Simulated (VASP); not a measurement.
# Ge (Imma) in VASP: single point with LDA

Aim: the single point of Ge with LDA.

Program: VASP 6.6.1. These are calculated values, not measurements. Logs are shortened: lines on timing, memory, paths and dates and some standing lists are left out, and cuts for length are marked.

### 1 The cell of the first run

It takes space group Imma (No. 74, orthorhombic). The conventional cell has a = 3.956 Å, b = 3.998 Å, c = 5.594 Å, α = 90.00°, β = 90.00°, γ = 90.00°. Ge (site symmetry mm2) has 4 Ge at 2.42 to 2.44 Å within 3.2 Å.

### 2 Single point, LDA

The input, INCAR:

```
PREC = Accurate
ENCUT = 500
EDIFF = 1E-6
ISMEAR = 0
SIGMA = 0.1
LREAL = F
LASPH = T
NELM = 120
ALGO = Normal
ISIF = 2
LWAVE = F
LCHARG = T
LELF = T
LVHAR = T
NBANDS = 36
GGA_COMPAT = F
```

The input, KPOINTS:

```
regular mesh
0
Gamma
  4 4 4
```

The input, POSCAR:

```
Ge
1.0
    3.9559002485      0.0000000000      0.0000000000
    0.0000000000      5.5944877828      0.0000000000
    0.0000000000      0.0000000000      3.9979624055
Ge
4
Direct
    0.0000000000      0.0000000000      0.0000000000
    0.5000000000      0.5000000000      0.5000000000
    0.0000000000      0.2500000000      0.5000000000
    0.5000000000      0.7500000000      0.0000000000
```

Potentials or basis: VASP PAW LDA potentials, release 64 (Ge_d).

Run with:

```bash
$ cat potpaw_LDA.64/Ge_d/POTCAR > POTCAR
$ mpirun -np 1 vasp_std > vasp.out
```

OUTCAR:

```text
PREC = Accurate
   ENCUT = 500
   EDIFF = 1E-6
   ISMEAR = 0
   LREAL = F
   LASPH = T
   NELM = 120
   ISIF = 2

 ion  position               nearest neighbor table
   1  0.000  0.000  0.000-   4 2.42   4 2.42   3 2.44   3 2.44
   2  0.500  0.500  0.500-   3 2.42   3 2.42   4 2.44   4 2.44
   3  0.000  0.250  0.500-   2 2.42   2 2.42   1 2.44   1 2.44
   4  0.500  0.750  0.000-   1 2.42   1 2.42   2 2.44   2 2.44

  LATTYP: Found a simple orthorhombic cell.
 ALAT       =     3.9559002485
 B/A-ratio  =     1.0106327648
 C/A-ratio  =     1.4142135624

  Lattice vectors:

 A1 = (  -3.9559002485,   0.0000000000,   0.0000000000)
 A2 = (   0.0000000000,   0.0000000000,   3.9979624055)
 A3 = (   0.0000000000,   5.5944877828,   0.0000000000)

Analysis of symmetry for initial positions (statically):
=====================================================================
 Subroutine PRICEL returns following result:

  LATTYP: Found a body centered orthorhombic cell.
 ALAT       =     3.9559002485
 B/A-ratio  =     1.0106327648
 C/A-ratio  =     1.4142135624

  Lattice vectors:

 A1 = (   1.9779501242,   2.7972438914,   1.9989812028)
 A2 = (  -1.9779501242,   2.7972438914,  -1.9989812028)
 A3 = (  -1.9779501242,  -2.7972438914,   1.9989812028)

   2 primitive cells build up your supercell.

 Routine SETGRP: Setting up the symmetry group for a
 simple orthorhombic supercell.

 Subroutine GETGRP returns: Found  8 space group operations
 (whereof  4 operations were pure point group operations)
 out of a pool of  8 trial point group operations.

The static configuration has the point symmetry C_2v.
 The point group associated with its full space group is D_2h.

Analysis of symmetry for dynamics (positions and initial velocities):
=====================================================================
 Subroutine PRICEL returns following result:

  LATTYP: Found a body centered orthorhombic cell.
 ALAT       =     3.9559002485
 B/A-ratio  =     1.0106327648
 C/A-ratio  =     1.4142135624

  Lattice vectors:

 A1 = (   1.9779501242,   2.7972438914,   1.9989812028)
 A2 = (  -1.9779501242,   2.7972438914,  -1.9989812028)
 A3 = (  -1.9779501242,  -2.7972438914,   1.9989812028)

   2 primitive cells build up your supercell.
[... 98 lines left out ...]
   NGXF,Y,Z  is equivalent  to a cutoff of  25.21, 24.96, 24.95 a.u.
 SYSTEM =  unknown system
   PREC   = accura    normal or accurate (medium, high low for compatibility)
   ISTART =      0    job   : 0-new  1-cont  2-samecut
   ICHARG =      2    charge: 1-file 2-atom 10-const
   ISPIN  =      1    spin polarized calculation?
   LNONCOLLINEAR =      F non collinear calculations
   LSORBIT =      F    spin-orbit coupling
   LASPH  =      T    aspherical Exc in radial PAW
   ENCUT  =  500.0 eV  36.75 Ry    6.06 a.u.   7.21 10.20  7.29*2*pi/ulx,y,z
   NELM   =    120;   NELMIN=  2; NELMDL= -5     # of ELM steps
   EDIFF  = 0.1E-05   stopping-criterion for ELM
   LREAL  =      F    real-space projection
   EDIFFG = 0.1E-04   stopping-criterion for IOM
   NSW    =      0    number of steps for IOM
   IBRION =     -1    ionic relax: 0-MD 1-quasi-New 2-CG
   NFREE  =      0    steps in history (QN), initial steepest desc. (CG)
   ISIF   =      2    stress and relaxation
   ISYM   =      2    0-nonsym 1-usesym 2-fastsym
   POTIM  = 0.5000    time-step for ionic-motion
   TEBEG  =    0.0;   TEEND  =   0.0 temperature during run
   PSTRESS=    0.0 pullay stress
   NELECT =      56.0000    total number of electrons
   NUPDOWN=      -1.0000    fix difference up-down
   EMIN   =  10.00;   EMAX   =-10.00  energy-range for DOS
   EFERMI =   0.00;   METHOD = LEGACY
   ISMEAR =     0;   SIGMA  =   0.10  broadening in eV -4-tet -1-fermi 0-gaus
   EFERMI_NEDOS =   21; number of points for ismear=-14 and -15
   IALGO  =     38    algorithm
   IMIX   =      4    mixing-type and parameters
     AMIX     =   0.40;   BMIX     =  1.00
     AMIX_MAG =   1.60;   BMIX_MAG =  1.00
  volume/ion in A,a.u.               =      22.12       149.27
  Fermi-wavevector in a.u.,A,eV,Ry     =   1.405582  2.656164 26.880480  1.975660
  Thomas-Fermi vector in A             =   2.528028
   LORBIT       =      0    0 simple, 1 ext, 2 COOP (PROOUT), +10 PAW based schemes
   GGA     = CA    functional components
   LHFCALC =     F    Hartree Fock is set to
   AEXX    =    0.0000 exact exchange contribution
   IVDW    =     0    specifies the selected vdW correction
   LEPSILON=     F    determine dielectric tensor
   LRPA    =     F    only Hartree local field effects (RPA)
 non-spin polarized calculation
 Gauss-broadening in eV      SIGMA  =   0.10
  energy-cutoff  :      500.00
  volume of cell :       88.48
 maximum number of plane-waves:      2269
 NGX is ok and might be reduce to    30

 number of electron      55.9999974 magnetization

 Free energy of the ion-electron system (eV)
  ---------------------------------------------------
  ext. energy  EPLUGINS =         0.00000000
  ---------------------------------------------------
  free energy    TOTEN  =       -20.58267313 eV

  energy without entropy =      -20.57797477  energy(sigma->0) =      -20.58032395

 E-fermi :   5.0059     XC(G=0): -10.3921

 val. band max:        4.9887507825   @ k =   0.0000   0.0000   0.0000
 cond. band min:       5.0321328984   @ k =   0.0000   0.0000   0.0000
 fundamental gap:      0.0433821159
 Fermi energy:         5.0059121067

 k-point     1 :       0.0000    0.0000    0.0000
  band No.  band energies     occupation
      1     -20.0450      2.00000
      2     -20.0367      2.00000
      3     -20.0114      2.00000
      4     -19.9996      2.00000
      5     -19.9981      2.00000
      6     -19.9710      2.00000
[... 925 lines left out ...]
     35      12.6631      0.00000
     36      12.6631      0.00000

 [... further k-points ...]
[... 5 lines left out ...]
  --------------------------------------------------------------------------------------
  -------------------------------------------------------------------------------------
  Total        1.0450982     -0.2137230      0.1244301      0.0000000      0.0000000      0.0000000
  in kB       18.9244515     -3.8700579      2.2531579      0.0000000      0.0000000      0.0000000
  external PRESSURE =       5.7691838 kB  Pullay stress =       0.0000000 kB

 VOLUME and BASIS-vectors are now :
 -----------------------------------------------------------------------------
  energy-cutoff  :      500.00
  volume of cell :       88.48
      direct lattice vectors                 reciprocal lattice vectors
     3.955900248  0.000000000  0.000000000     0.252786961  0.000000000  0.000000000
     0.000000000  5.594487783  0.000000000     0.000000000  0.178747374  0.000000000
     0.000000000  0.000000000  3.997962406     0.000000000  0.000000000  0.250127415

 POSITION                                       TOTAL-FORCE (eV/Angst)
 -----------------------------------------------------------------------------------
      0.00000      0.00000      0.00000         0.000000      0.107407      0.000000
      1.97795      2.79724      1.99898        -0.000000      0.107407      0.000000
      0.00000      1.39862      1.99898         0.000000     -0.107407     -0.000000
      1.97795      4.19587      0.00000         0.000000     -0.107407     -0.000000
 -----------------------------------------------------------------------------------
    total drift:                                0.000000      0.000000      0.000000

  FREE ENERGIE OF THE ION-ELECTRON SYSTEM (eV)
  ---------------------------------------------------
  free  energy   TOTEN  =       -20.5826731256 eV

  energy  without entropy=      -20.5779747746  energy(sigma->0) =      -20.58032395
```

OSZICAR:

```text
N       E                     dE             d eps       ncg     rms          rms(c)
DAV:   1     0.483981505502E+03    0.48398E+03   -0.27571E+04  2240   0.418E+03
DAV:   2     0.630423733468E+02   -0.42094E+03   -0.41069E+03  1944   0.789E+02
DAV:   3    -0.165138593934E+02   -0.79556E+02   -0.78702E+02  2092   0.203E+02
DAV:   4    -0.208856262987E+02   -0.43718E+01   -0.43560E+01  2220   0.553E+01
DAV:   5    -0.209701481203E+02   -0.84522E-01   -0.84478E-01  2152   0.853E+00    0.487E+00
DAV:   6    -0.207107480127E+02    0.25940E+00   -0.10953E-01  2080   0.213E+00    0.279E+00
DAV:   7    -0.205807745501E+02    0.12997E+00   -0.18943E-01  2064   0.240E+00    0.197E-01
DAV:   8    -0.205825307984E+02   -0.17562E-02   -0.14635E-02  2100   0.989E-01    0.884E-02
DAV:   9    -0.205826838823E+02   -0.15308E-03   -0.31048E-04  2260   0.106E-01    0.246E-02
DAV:  10    -0.205826734491E+02    0.10433E-04   -0.22252E-05  2416   0.578E-02    0.124E-02
DAV:  11    -0.205826731256E+02    0.32351E-06   -0.39595E-06  1664   0.173E-02
   1 F= -.20582673E+02 E0= -.20580324E+02  d E =-.469835E-02
```

stdout:

```text
POSCAR found type information on POSCAR Ge
 POSCAR found :  1 types and       4 ions
 scaLAPACK will be used
 LDA part: xc-table for (Slater(with rela. corr.)+CA(PZ))
 , standard interpolation
 POSCAR, INCAR and KPOINTS ok, starting setup
 FFT: planning ... GRIDC
 FFT: planning ... GRID_SOFT
 FFT: planning ... GRID
 WAVECAR not read
 entering main loop
```

Wall time 90 s (1 thread of Intel Xeon 8481C, shared host); peak memory 0.19 GiB.

Results:

- Free energy: -20.5827 eV
- Pressure: 0.6 GPa
- Largest force: 0.107 eV/Å
- Band gap on the k mesh: 0.04 eV

Forces on the atoms (eV/Å):
```
Ge   0.000  0.107  0.000
Ge   0.000  0.107  0.000
Ge   0.000 -0.107  0.000
Ge   0.000 -0.107  0.000
```
